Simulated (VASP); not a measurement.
# Ag (Fm-3m) in VASP: a series of runs

The runs below take Ag through single point, with HSE06.

All numbers are computed with VASP 6.6.1; they aren't measurements. Logs are shortened: lines on timing, memory, paths and dates and some standing lists are left out, and cuts for length are marked.

## 1. The cell of the first run

Symmetry: Fm-3m, No. 225, cubic system. The conventional cell has a = 4.036 Å, b = 4.036 Å, c = 4.036 Å, α = 90.00°, β = 90.00°, γ = 90.00°. Within 3.8 Å of Ag (site symmetry m-3m) lie 12 Ag at 2.85 Å.

## 2. Single point, HSE06

Input file POSCAR:

```
Ag
1.0
    0.0000000000      2.0181218144      2.0181218144
    2.0181218144      0.0000000000      2.0181218144
    2.0181218144      2.0181218144      0.0000000000
Ag
1
Direct
    0.0000000000      0.0000000000      0.0000000000
```

Input file INCAR.step1:

```
SYSTEM = Ag
  ALGO = Normal
  EDIFF = 1E-5
  ENCUT = 520
  GGA = PE
  ISIF = 2
  ISMEAR = -1
  LASPH = .TRUE.
  LCHARG = .FALSE.
  LREAL = .FALSE.
  LWAVE = .TRUE.
  NBANDS = 12
  NELM = 60
  PREC = Accurate
  SIGMA = 0.1
```

Input file INCAR.step2:

```
SYSTEM = Ag
  ALGO = Normal
  EDIFF = 1E-6
  ENCUT = 520
  GGA = PE
  HFSCREEN = 0.2079
  ISIF = 2
  ISMEAR = -1
  ISTART = 1
  LASPH = .TRUE.
  LCHARG = .FALSE.
  LHFCALC = .TRUE.
  LREAL = .FALSE.
  LWAVE = .FALSE.
  NBANDS = 12
  NELM = 60
  PREC = Accurate
  PRECFOCK = Normal
  SIGMA = 0.1
```

Input file KPOINTS:

```
k-points
0
G
  6 6 6
  0 0 0
```

Potentials or basis: VASP PAW PBE potentials, release 64 (Ag).

The run is started by

```
$ cat potpaw_PBE.64/Ag/POTCAR > POTCAR
$ cp INCAR.step1 INCAR
$ mpirun -np 1 vasp_std > vasp.out
$ cp INCAR.step2 INCAR
$ mpirun -np 1 vasp_std > vasp.out
```

OUTCAR:

```text
SYSTEM = Ag
   EDIFF = 1E-6
   ENCUT = 520
   GGA = PE
   HFSCREEN = 0.2079
   ISIF = 2
   ISMEAR = -1
   ISTART = 1
   LASPH = .TRUE.
   LHFCALC = .TRUE.
   LREAL = .FALSE.
   NELM = 60
   PREC = Accurate
   PRECFOCK = Normal

 ion  position               nearest neighbor table
   1  0.000  0.000  0.000-

  LATTYP: Found a face centered cubic cell.
 ALAT       =     4.0362436288

  Lattice vectors:

 A1 = (   0.0000000000,   2.0181218144,   2.0181218144)
 A2 = (   2.0181218144,   0.0000000000,   2.0181218144)
 A3 = (   2.0181218144,   2.0181218144,   0.0000000000)

Analysis of symmetry for initial positions (statically):
=====================================================================
 Subroutine PRICEL returns:
 Original cell was already a primitive cell.

 Routine SETGRP: Setting up the symmetry group for a
 face centered cubic supercell.

 Subroutine GETGRP returns: Found 48 space group operations
 (whereof 48 operations were pure point group operations)
 out of a pool of 48 trial point group operations.

The static configuration has the point symmetry O_h .

Analysis of symmetry for dynamics (positions and initial velocities):
=====================================================================
 Subroutine PRICEL returns:
 Original cell was already a primitive cell.

 Routine SETGRP: Setting up the symmetry group for a
 face centered cubic supercell.

 Subroutine GETGRP returns: Found 48 space group operations
 (whereof 48 operations were pure point group operations)
 out of a pool of 48 trial point group operations.

The dynamic configuration has the point symmetry O_h .

 Subroutine INISYM returns: Found 48 space group operations
 (whereof 48 operations are pure point group operations),
 and found     1 'primitive' translations

----------------------------------------------------------------------------------------

                                     Primitive cell

  volume of cell :      16.4389

  direct lattice vectors                    reciprocal lattice vectors
     0.000000000  2.018121814  2.018121814    -0.247755114  0.247755114  0.247755114
     2.018121814  0.000000000  2.018121814     0.247755114 -0.247755114  0.247755114
     2.018121814  2.018121814  0.000000000     0.247755114  0.247755114 -0.247755114

  length of vectors
     2.854055240  2.854055240  2.854055240     0.429124445  0.429124445  0.429124445

[... 84 lines left out ...]
   ISMEAR =    -1;   SIGMA  =   0.10  broadening in eV -4-tet -1-fermi 0-gaus
   EFERMI_NEDOS =   21; number of points for ismear=-14 and -15
   IALGO  =     38    algorithm
   IMIX   =      1    mixing-type and parameters
     AMIX     =   0.40;   BMIX     =  1.00
     AMIX_MAG =   1.60;   BMIX_MAG =  1.00
  volume/ion in A,a.u.               =      16.44       110.94
  Fermi-wavevector in a.u.,A,eV,Ry     =   1.431908  2.705913 27.896836  2.050360
  Thomas-Fermi vector in A             =   2.551593
   LORBIT       =      0    0 simple, 1 ext, 2 COOP (PROOUT), +10 PAW based schemes
   GGA     = PE    functional components
   LHFCALC =     T    Hartree Fock is set to
   PRECFOCK=normal    Normal, Fast or Accurate (Low or Medium for compatibility)
   ENCUT4O =  -1.0   cutoff for four orbital integrals eV
   NKREDX  =     1    reduce k-point grid by
   NKREDY  =     1    reduce k-point grid by
   NKREDZ  =     1    reduce k-point grid by
   AEXX    =    0.2500 exact exchange contribution
   HFSCREEN=    0.2079 screening length (either q_TF or 0.3 A-1)
   HFSCREENC=   0.2079 screening length for correlation (either q_TF or 0.3 A-1)
   ENCUTFOCK=  -1.0 apply spherical cutoff to Coloumb kernel
   IVDW    =     0    specifies the selected vdW correction
   LEPSILON=     F    determine dielectric tensor
   LRPA    =     F    only Hartree local field effects (RPA)
 non-spin polarized calculation
  energy-cutoff  :      520.00
  volume of cell :       16.44
 maximum number of plane-waves:       459
 NGX is ok and might be reduce to    24

 number of electron      11.0000002 magnetization

 Free energy of the ion-electron system (eV)
  ---------------------------------------------------
  ext. energy  EPLUGINS =         0.00000000
  ---------------------------------------------------
  free energy    TOTEN  =        -2.74414360 eV

  energy without entropy =       -2.72791158  energy(sigma->0) =       -2.73602759

 E-fermi :   8.5530     XC(G=0): -10.1253

 val. band max:        8.4954512470   @ k =   0.5000   0.3333   0.1667
 cond. band min:       9.3996639736   @ k =   0.5000   0.1667   0.0000
 fundamental gap:      0.9042127266
 Fermi energy:         8.5529543871

 k-point     1 :       0.0000    0.0000    0.0000
  band No.  band energies     occupation
      1      -0.1879      2.00000
      2       2.5084      2.00000
      3       2.5084      2.00000
      4       2.5084      2.00000
      5       3.6546      2.00000
      6       3.6546      2.00000
      7      25.8767      0.00000
      8      29.8641      0.00000
      9      29.8641      0.00000
     10      29.8641      0.00000
     11      34.6228      0.00000
     12      36.3675      0.00000
[... 211 lines left out ...]
 k-point    16 :      -0.3333    0.5000    0.1667
  band No.  band energies     occupation
      1       1.2617      2.00000
      2       1.4706      2.00000
      3       3.2821      2.00000
      4       3.9710      2.00000
      5       4.8923      2.00000
      6      13.3228      0.00000
      7      16.8484      0.00000
      8      17.7971      0.00000
      9      18.5150      0.00000
     10      30.5058      0.00000
     11      32.5888      0.00000
     12      36.2974      0.00000

------------------------ aborting loop because EDIFF is reached ----------------------------------------

  FORCE on cell =-STRESS in cart. coord.  units (eV):
  Direction    XX          YY          ZZ          XY          YZ          ZX
  --------------------------------------------------------------------------------------
  -------------------------------------------------------------------------------------
  Total        0.9500277      0.9500277      0.9500277     -0.0000000     -0.0000000      0.0000000
  in kB       92.5922703     92.5922703     92.5922703     -0.0000000     -0.0000000      0.0000000
  external PRESSURE =      92.5922703 kB  Pullay stress =       0.0000000 kB

 VOLUME and BASIS-vectors are now :
 -----------------------------------------------------------------------------
  energy-cutoff  :      520.00
  volume of cell :       16.44
      direct lattice vectors                 reciprocal lattice vectors
     0.000000000  2.018121814  2.018121814    -0.247755114  0.247755114  0.247755114
     2.018121814  0.000000000  2.018121814     0.247755114 -0.247755114  0.247755114
     2.018121814  2.018121814  0.000000000     0.247755114  0.247755114 -0.247755114

 POSITION                                       TOTAL-FORCE (eV/Angst)
 -----------------------------------------------------------------------------------
      0.00000      0.00000      0.00000         0.000000     -0.000000      0.000000
 -----------------------------------------------------------------------------------
    total drift:                                0.000027      0.000035      0.000034

  FREE ENERGIE OF THE ION-ELECTRON SYSTEM (eV)
  ---------------------------------------------------
  free  energy   TOTEN  =        -2.7441436022 eV

  energy  without entropy=       -2.7279115805  energy(sigma->0) =       -2.73602759
```

Wall time 7.2 min (1 thread of Intel Xeon 6975P-C (Granite Rapids), shared host); peak memory 0.24 GiB.

Results:

- Free energy: -2.7441 eV
- Pressure: 9.3 GPa
- Band gap on the k mesh: zero (an odd number of electrons rules out a gap without spin polarisation)

Levels at points of the mesh, in eV from the Fermi level:
| k point | band 4 | band 5 | band 6 | band 7 | band 8 | band 9 |
| --- | --- | --- | --- | --- | --- | --- |
| (0.00, 0.00, 0.00) | -6.04 | -4.90 | -4.90 | 17.32 | 21.31 | 21.31 |
| (0.50, 0.00, 0.00) | -3.93 | -3.93 | -0.30 | 4.61 | 16.50 | 19.77 |
| (0.50, 0.50, 0.00) | -3.66 | -3.66 | 2.13 | 8.09 | 12.05 | 12.05 |

Caveat: the k points lie up to 0.45 Å⁻¹ apart, too coarse for converged energies and pressures of a metal; the PAW data sets were made with another functional, which shifts forces and pressure a little.

## 3. Single point, HSE06

POSCAR is that of step 2.

Input file INCAR.step1:

```
PREC     = Accurate       # precision mode
ENCUT    = 520            # plane-wave cutoff, eV
EDIFF    = 1E-5           # SCF threshold, eV
ISMEAR   = -1             # smearing method
SIGMA    = 0.1            # smearing width, eV
LREAL    = False          # projectors in reciprocal space
LASPH    = True           # aspherical terms in the spheres
NELM     = 60             # most SCF steps
ALGO     = Normal         # electronic algorithm
ISIF     = 2              # what is computed and relaxed
LWAVE    = True           # write WAVECAR
NBANDS   = 12             # bands
GGA      = PE             # functional
```

Input file INCAR.step2:

```
PREC     = Accurate       # precision mode
ENCUT    = 520            # plane-wave cutoff, eV
EDIFF    = 1E-7           # SCF threshold, eV
ISMEAR   = -1             # smearing method
SIGMA    = 0.1            # smearing width, eV
LREAL    = False          # projectors in reciprocal space
LASPH    = True           # aspherical terms in the spheres
NELM     = 60             # most SCF steps
ALGO     = Normal         # electronic algorithm
ISIF     = 2              # what is computed and relaxed
LWAVE    = False          # write WAVECAR
LCHARG   = True           # write CHGCAR
GGA      = PE             # functional
LHFCALC  = True           # exact exchange
HFSCREEN = 0.2079         # screening, 1/A
PRECFOCK = Normal       
LELF     = True           # ELF
LVHAR    = True         
NBANDS   = 12             # bands
ISTART   = 1
```

Input file KPOINTS:

```
regular mesh
0
Gamma
  6 6 6
```

Potentials or basis: VASP PAW PBE potentials, release 64 (Ag).

The run is started by

```
$ cat potpaw_PBE.64/Ag/POTCAR > POTCAR
$ cp INCAR.step1 INCAR
$ mpirun -np 1 vasp_std > vasp.out
$ cp INCAR.step2 INCAR
$ mpirun -np 1 vasp_std > vasp.out
```

It took 5.3 min on 1 thread of Intel Xeon 6975P-C (Granite Rapids), shared host; peak memory 0.24 GiB.

The run converged. Its results:

```
Free energy            : -2.7441 eV
Pressure               : 9.3 GPa
Band gap on the k mesh : zero (an odd number of electrons rules out a gap without spin polarisation)
```

Levels at points of the mesh, in eV from the Fermi level:
```tsv
k point	band 4	band 5	band 6	band 7	band 8	band 9
(0.00, 0.00, 0.00)	-6.04	-4.90	-4.90	17.32	21.31	21.31
(0.50, 0.00, 0.00)	-3.93	-3.93	-0.30	4.61	16.50	19.77
(0.50, 0.50, 0.00)	-3.66	-3.66	2.13	8.09	12.05	12.05
```

Caveat: the k points lie up to 0.45 Å⁻¹ apart, too coarse for converged energies and pressures of a metal; the PAW data sets were made with another functional, which shifts forces and pressure a little.

## 4. Single point, HSE06

This run uses another cell than the first one, of 16.97 Å³/atom.

Input file POSCAR:

```
Ag
1.0
    0.0000000000      2.0398237129      2.0398237129
    2.0398237129      0.0000000000      2.0398237129
    2.0398237129      2.0398237129      0.0000000000
Ag
1
Direct
    0.0000000000      0.0000000000      0.0000000000
```

Input file INCAR.step1:

```
SYSTEM = Ag
PREC = Accurate ; ENCUT = 520
EDIFF = 1E-5 ; ISMEAR = -1
SIGMA = 0.1 ; LREAL = .FALSE.
LASPH = .TRUE. ; NELM = 60
ALGO = Normal ; ISIF = 2
LWAVE = .TRUE. ; NBANDS = 12
GGA = PE
```

Input file INCAR.step2:

```
SYSTEM = Ag
PREC = Accurate ; ENCUT = 520
EDIFF = 1E-6 ; ISMEAR = -1
SIGMA = 0.1 ; LREAL = .FALSE.
LASPH = .TRUE. ; NELM = 60
ALGO = Normal ; ISIF = 2
LWAVE = .FALSE. ; LCHARG = .TRUE.
GGA = PE ; LHFCALC = .TRUE.
HFSCREEN = 0.2079 ; PRECFOCK = Normal
LELF = .TRUE. ; LVHAR = .TRUE.
NBANDS = 12 ; ISTART = 1
```

Input file KPOINTS:

```
regular mesh
0
G
  6 6 6
  0 0 0
```

The run is started by

```
$ cat potpaw_PBE.64/Ag/POTCAR > POTCAR
$ cp INCAR.step1 INCAR
$ mpirun -np 1 vasp_std > vasp.out
$ cp INCAR.step2 INCAR
$ mpirun -np 1 vasp_std > vasp.out
```

Run time: 9.5 min. Hardware: 1 thread of Intel Xeon 6975P-C (Granite Rapids), shared host; peak memory 0.25 GiB.

It converged, with:

```
Free energy            : -2.7687 eV
Pressure               : 5.3 GPa
Band gap on the k mesh : zero (an odd number of electrons rules out a gap without spin polarisation)
```

Levels at points of the mesh, in eV from the Fermi level:
```tsv
k point	band 3	band 4	band 5	band 6	band 7	band 8	band 9	band 10
(0.00, 0.00, 0.00)	-5.91	-5.91	-4.82	-4.82	17.25	21.05	21.05	21.05
(0.50, 0.00, 0.00)	-5.94	-3.91	-3.91	-0.19	4.42	16.42	19.43	19.43
(0.50, 0.50, 0.00)	-3.98	-3.65	-3.65	2.17	7.83	11.89	11.89	18.59
```

Caveat: the k points lie up to 0.44 Å⁻¹ apart, too coarse for converged energies and pressures of a metal; the PAW data sets were made with another functional, which shifts forces and pressure a little.

## 5. Single point, HSE06

This run uses another cell than the first one, of 16.97 Å³/atom.

POSCAR is that of step 4.

Input file INCAR.step1:

```
PREC = Accurate ; ENCUT = 520
EDIFF = 1E-5 ; ISMEAR = -1
SIGMA = 0.1 ; LREAL = F
LASPH = T ; NELM = 80
ALGO = Normal ; ISIF = 2
LWAVE = T ; LCHARG = F
NBANDS = 12 ; GGA = PE
```

Input file INCAR.step2:

```
PREC = Accurate ; ENCUT = 520
EDIFF = 1E-7 ; ISMEAR = -1
SIGMA = 0.1 ; LREAL = F
LASPH = T ; NELM = 80
ALGO = Normal ; ISIF = 2
LWAVE = F ; LCHARG = F
GGA = PE ; LHFCALC = T
HFSCREEN = 0.2079 ; PRECFOCK = Normal
NBANDS = 12 ; ISTART = 1
```

Input file KPOINTS:

```
regular mesh
0
Gamma
  6 6 6
```

The run is started by

```
$ cat potpaw_PBE.64/Ag/POTCAR > POTCAR
$ cp INCAR.step1 INCAR
$ mpirun -np 1 vasp_std > vasp.out
$ cp INCAR.step2 INCAR
$ mpirun -np 1 vasp_std > vasp.out
```

Run time: 13 min. Hardware: 1 thread of Intel Xeon 6975P-C (Granite Rapids), shared host; peak memory 0.25 GiB.

Results (log left out):

| Item | Value |
| --- | --- |
| Free energy | -2.7687 eV |
| Pressure | 5.3 GPa |
| Band gap on the k mesh | zero (an odd number of electrons rules out a gap without spin polarisation) |

Levels at points of the mesh, in eV from the Fermi level:
| k point | band 3 | band 4 | band 5 | band 6 | band 7 | band 8 | band 9 | band 10 |
| --- | --- | --- | --- | --- | --- | --- | --- | --- |
| (0.00, 0.00, 0.00) | -5.91 | -5.91 | -4.82 | -4.82 | 17.25 | 21.05 | 21.05 | 21.05 |
| (0.50, 0.00, 0.00) | -5.94 | -3.91 | -3.91 | -0.19 | 4.42 | 16.42 | 19.43 | 19.43 |
| (0.50, 0.50, 0.00) | -3.98 | -3.65 | -3.65 | 2.17 | 7.83 | 11.89 | 11.89 | 18.59 |

Caveat: the k points lie up to 0.44 Å⁻¹ apart, too coarse for converged energies and pressures of a metal; the PAW data sets were made with another functional, which shifts forces and pressure a little.

The gap in the log of VASP goes by the Fermi energy; the results here count the filled bands.